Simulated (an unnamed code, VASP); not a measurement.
## Two plane-wave programs on W

```
CELL_PARAMETERS angstrom
-1.55757 1.52104 1.52104
1.52104 -1.55757 1.52104
1.52104 1.52104 -1.55757
ATOMIC_POSITIONS crystal
W 0.00000 0.00000 0.00000
```

Change from the starting cell: equal engineering shear yz, xz and xy -0.0233, equal normal strain along x, y and z -0.0300.

Alike in both runs: task single point; functional LDA; k mesh 20 × 20 × 20; occupations gaussian, width 0.15 eV; no spin polarisation.

|  | VASP | unnamed code |
| --- | --- | --- |
| version | VASP 6.6.1 | unnamed code |
| potentials or method | VASP PAW LDA potentials, release 64 (W_sv) | scalar-relativistic, plane waves, PAW |
| plane-wave cutoff (eV) | 520 | 420 |
| valence electrons in the cell | 14 | 14 |

```tsv
	VASP	unnamed code	unnamed code less VASP
gap on the k mesh at the Fermi level (eV)	none	none	-
pressure (GPa)	40.2	37.4	-2.81
traceless stress, the component that is largest in VASP (GPa)	5.45	5.29	-0.165
```

The unnamed code warns that its potentials were made for another functional, while VASP's fit it. LDA's correlation is that of Perdew and Zunger in VASP and of Perdew and Wang (1992) in the unnamed code. A gap of «none» marks a metal or a gap that the smearing closes. Both programs put the cell under a high pressure, so it lies far from rest at this level.

Spin-orbit coupling is off throughout.

Run times:

- unnamed code: 13 s of wall time on 1 thread of an Arm Neoverse V1, started by `dft run input.yaml --threads 1 --pin off --max-ram 2048MiB --backend cpu --events-out ev --progress --plain --runs-dir out`.

Each run was timed once on a shared host, so it is rough. A time includes anything else that the run computed. The unnamed code was a development build. These times show the scale of the cost.
